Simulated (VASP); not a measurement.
# TiWSe2S2 (an interface model) in VASP: single point with PBEsol+D4

Aim: the single point of TiWSe2S2 (an interface model) with PBEsol+D4.

All numbers are computed with VASP 6.6.1; they aren't measurements. Logs are shortened: lines on timing, memory, paths and dates and some standing lists are left out, and cuts for length are marked.

### Step 1. The cell of the first run

The cell holds layers of an interface, 6 atoms: a = 3.294 Å, b = 3.294 Å, c = 24.420 Å, α = 90.00°, β = 90.00°, γ = 120.00°.

### Step 2. Single point, PBEsol+D4

Input file INCAR:

```
ALGO = Normal ; DIPOL = 0.5 0.5 0.505
EDIFF = 1E-6 ; ENCUT = 400
GGA = PS ; GGA_COMPAT = False
IDIPOL = 3 ; ISIF = 2
ISMEAR = 0 ; IVDW = 13
LASPH = True ; LCHARG = True
LDIPOL = True ; LELF = True
LREAL = False ; LVACPOTAV = True
LVHAR = True ; LWAVE = False
NBANDS = 34 ; NELM = 120
NELMDL = -8 ; PREC = Accurate
SIGMA = 0.04
```

Input file KPOINTS:

```
k-points
0
Gamma
  12 12 1
```

Input file POSCAR:

```
TiWSe2S2
1.0
    3.2936230751      0.0000000000      0.0000000000
   -1.6468115375      2.8523612536      0.0000000000
    0.0000000000      0.0000000000     24.4200000000
Se W S Ti
2 1 2 1
Direct
    0.6666666667      0.3333333333      0.3035664982
    0.6666666667      0.3333333333      0.4396305615
    0.3333333333      0.6666666667      0.3716360485
    0.6666666667      0.3333333333      0.5796158093
    0.0000000000      0.0000000000      0.6977471708
    0.3333333333      0.6666666667      0.6385164423
```

Potentials or basis: VASP PAW PBE potentials, release 64 (Se, W_sv, S, Ti_sv).

Run with:

```console
$ cat potpaw_PBE.64/Se/POTCAR potpaw_PBE.64/W_sv/POTCAR potpaw_PBE.64/S/POTCAR potpaw_PBE.64/Ti_sv/POTCAR > POTCAR
$ mpirun -np 1 vasp_std > vasp.out
```

OUTCAR:

```text
EDIFF = 1E-6
   ENCUT = 400
   GGA = PS
   ISIF = 2
   ISMEAR = 0
   IVDW = 13
   LASPH = True
   LREAL = False
   NELM = 120
   NELMDL = -8
   PREC = Accurate

 ion  position               nearest neighbor table
   1  0.667  0.333  0.304-   3 2.53   3 2.53   3 2.53
   2  0.667  0.333  0.440-   3 2.52   3 2.52   3 2.52
   3  0.333  0.667  0.372-   2 2.52   2 2.52   2 2.52   1 2.53   1 2.53   1 2.53
   4  0.667  0.333  0.580-   6 2.38   6 2.38   6 2.38
   5  0.000  0.000  0.698-   6 2.39   6 2.39   6 2.39
   6  0.333  0.667  0.639-   4 2.38   4 2.38   4 2.38   5 2.39   5 2.39   5 2.39

  LATTYP: Found a hexagonal cell.
 ALAT       =     3.2936230751
 C/A-ratio  =     7.4143274574

  Lattice vectors:

 A1 = (   3.2936230751,   0.0000000000,   0.0000000000)
 A2 = (  -1.6468115375,   2.8523612536,   0.0000000000)
 A3 = (   0.0000000000,   0.0000000000,  24.4200000000)

Analysis of symmetry for initial positions (statically):
=====================================================================
 Subroutine PRICEL returns:
 Original cell was already a primitive cell.

 Routine SETGRP: Setting up the symmetry group for a
 hexagonal supercell.

 Subroutine GETGRP returns: Found  6 space group operations
 (whereof  6 operations were pure point group operations)
 out of a pool of 24 trial point group operations.

The static configuration has the point symmetry C_3v.

Analysis of symmetry for dynamics (positions and initial velocities):
=====================================================================
 Subroutine PRICEL returns:
 Original cell was already a primitive cell.

 Routine SETGRP: Setting up the symmetry group for a
 hexagonal supercell.

 Subroutine GETGRP returns: Found  6 space group operations
 (whereof  6 operations were pure point group operations)
 out of a pool of 24 trial point group operations.

The dynamic configuration has the point symmetry C_3v.

 Subroutine INISYM returns: Found  6 space group operations
 (whereof  6 operations are pure point group operations),
 and found     1 'primitive' translations

----------------------------------------------------------------------------------------

                                     Primitive cell

  volume of cell :     229.4162

  direct lattice vectors                    reciprocal lattice vectors
     3.293623075  0.000000000  0.000000000     0.303617013  0.175293364  0.000000000
    -1.646811538  2.852361254  0.000000000     0.000000000  0.350586728  0.000000000
[... 95 lines left out ...]
   POTIM  = 0.5000    time-step for ionic-motion
   TEBEG  =    0.0;   TEEND  =   0.0 temperature during run
   PSTRESS=    0.0 pullay stress
   NELECT =      50.0000    total number of electrons
   NUPDOWN=      -1.0000    fix difference up-down
   EMIN   =  10.00;   EMAX   =-10.00  energy-range for DOS
   EFERMI =   0.00;   METHOD = LEGACY
   ISMEAR =     0;   SIGMA  =   0.04  broadening in eV -4-tet -1-fermi 0-gaus
   EFERMI_NEDOS =   21; number of points for ismear=-14 and -15
   IALGO  =     38    algorithm
   IMIX   =      4    mixing-type and parameters
     AMIX     =   0.40;   BMIX     =  1.00
     AMIX_MAG =   1.60;   BMIX_MAG =  1.00
  volume/ion in A,a.u.               =      38.24       258.03
  Fermi-wavevector in a.u.,A,eV,Ry     =   0.985198  1.861754 13.206017  0.970615
  Thomas-Fermi vector in A             =   2.116487
   LORBIT       =      0    0 simple, 1 ext, 2 COOP (PROOUT), +10 PAW based schemes
   GGA     = PS    functional components
   LHFCALC =     F    Hartree Fock is set to
   AEXX    =    0.0000 exact exchange contribution
   IVDW    =    13    specifies the selected vdW correction
   LEPSILON=     F    determine dielectric tensor
   LRPA    =     F    only Hartree local field effects (RPA)
 non-spin polarized calculation
 Gauss-broadening in eV      SIGMA  =   0.04
  energy-cutoff  :      400.00
  volume of cell :      229.42
 maximum number of plane-waves:      4213
 NGX is ok and might be reduce to    24
   NGX = 11   NGY = 11   NGZ = 79

 dipolmoment           0.000000      0.000000     -0.026918 electrons x Angstroem

 number of electron      49.9999990 magnetization

 dipolmoment           0.000000      0.000000      0.032996 electrons x Angstroem

 Free energy of the ion-electron system (eV)
  ---------------------------------------------------
  ext. energy  EPLUGINS =         0.00000000
  ---------------------------------------------------
  free energy    TOTEN  =       -44.28033806 eV

  energy without entropy =      -44.27944116  energy(sigma->0) =      -44.27988961

 E-fermi :   0.2253     XC(G=0):  -5.9056

 val. band max:        0.2177507285   @ k =   0.5000  -0.0000   0.0000
 cond. band min:       0.2680250068   @ k =   0.4167  -0.0000   0.0000
 fundamental gap:      0.0502742783
 Fermi energy:         0.2253146192

 k-point     1 :       0.0000    0.0000    0.0000
  band No.  band energies     occupation
      1     -73.7704      2.00000
      2     -56.9048      2.00000
      3     -38.0214      2.00000
      4     -37.8929      2.00000
      5     -37.8929      2.00000
      6     -33.2746      2.00000
[... 692 lines left out ...]
     33       3.9416      0.00000
     34       5.2783      0.00000

------------------------ aborting loop because EDIFF is reached ----------------------------------------

  DFT-D4 for vdW energy calculation

  Edisp (eV):   -1.10620

  FORCE on cell =-STRESS in cart. coord.  units (eV):
  Direction    XX          YY          ZZ          XY          YZ          ZX
  --------------------------------------------------------------------------------------
  -------------------------------------------------------------------------------------
  Total      -0.37530    -0.37530     0.10874    -0.00000     0.00000     0.00000
  in kB      -2.62097    -2.62097     0.75939    -0.00000     0.00000     0.00000
  external pressure =       -1.49 kB  Pullay stress =        0.00 kB

 VOLUME and BASIS-vectors are now :
 -----------------------------------------------------------------------------
  energy-cutoff  :      400.00
  volume of cell :      229.42
      direct lattice vectors                 reciprocal lattice vectors
     3.293623075  0.000000000  0.000000000     0.303617013  0.175293364  0.000000000
    -1.646811538  2.852361254  0.000000000     0.000000000  0.350586728  0.000000000
     0.000000000  0.000000000 24.420000000     0.000000000  0.000000000  0.040950041

 POSITION                                       TOTAL-FORCE (eV/Angst)
 -----------------------------------------------------------------------------------
      1.64681      0.95079      7.41309        -0.000000     -0.000000     -0.054765
      1.64681      0.95079     10.73578         0.000000      0.000000      0.056480
     -0.00000      1.90157      9.07535         0.000000      0.000000     -0.005307
      1.64681      0.95079     14.15422        -0.000000     -0.000000     -0.018905
      0.00000      0.00000     17.03899         0.000000      0.000000      0.026116
     -0.00000      1.90157     15.59257        -0.000000      0.000000     -0.003618
 -----------------------------------------------------------------------------------
    total drift:                                0.000001     -0.000000     -0.001535

  FREE ENERGIE OF THE ION-ELECTRON SYSTEM (eV)
  ---------------------------------------------------
  free  energy   TOTEN  =       -45.3865359741 eV

  energy  without entropy=      -45.3856390723  energy(sigma->0) =      -45.38608752

 vacuum level on the upper side and lower side of the slab         6.004         5.368
```

OSZICAR:

```text
N       E                     dE             d eps       ncg     rms          rms(c)
DAV:   1     0.418382627844E+03    0.41838E+03   -0.22271E+04  1540   0.108E+03
DAV:   2    -0.254928427724E+01   -0.42093E+03   -0.40483E+03  1564   0.317E+02
DAV:   3    -0.449938664516E+02   -0.42445E+02   -0.41637E+02  1968   0.951E+01
[... 26 lines left out ...]
DAV:  30    -0.442803022442E+02    0.45567E-04   -0.25054E-04  1526   0.915E-02    0.866E-02
DAV:  31    -0.442803309732E+02   -0.28729E-04   -0.41947E-05  1476   0.501E-02    0.665E-02
DAV:  32    -0.442803290798E+02    0.18934E-05   -0.20565E-05  1388   0.170E-02    0.458E-02
DAV:  33    -0.442803566909E+02   -0.27611E-04   -0.56949E-06  1538   0.199E-02    0.421E-02
DAV:  34    -0.442803388091E+02    0.17882E-04   -0.18766E-05  1444   0.275E-02    0.282E-02
DAV:  35    -0.442803380590E+02    0.75018E-06   -0.26310E-06  1202   0.707E-03
   1 F= -.45386536E+02 E0= -.45386088E+02  d E =-.896902E-03
```

Run time: 7.3 min. Hardware: 1 thread of Intel Xeon 8481C, shared host; peak memory 0.35 GiB.

What came out:

- Free energy: -45.3865 eV
- Largest force: 0.056 eV/Å
- Band gap on the k mesh: zero (bands 25 and 26 overlap by 0.34 eV)
- Dispersion energy per atom: -0.184 eV

Forces on the atoms (eV/Å):
```
Se   0.000  0.000 -0.055
Se   0.000  0.000  0.056
W    0.000  0.000 -0.005
S    0.000  0.000 -0.019
S    0.000  0.000  0.026
Ti   0.000  0.000 -0.004
```

Levels at points of the mesh, in eV from the Fermi level:
| k point | band 23 | band 24 | band 25 | band 26 | band 27 | band 28 |
| --- | --- | --- | --- | --- | --- | --- |
| (0.00, 0.00, 0.00) | -0.23 | 0.34 | 0.34 | 0.63 | 0.63 | 1.15 |
| (0.50, 0.00, 0.00) | -1.17 | -0.99 | -0.94 | -0.01 | 1.87 | 2.33 |

Caveat: the PAW data sets were made with another functional, which shifts forces and pressure a little; spin-orbit coupling is left out, which moves the levels of the heavy elements.

The gap in the log of VASP goes by the Fermi energy; the results here count the filled bands.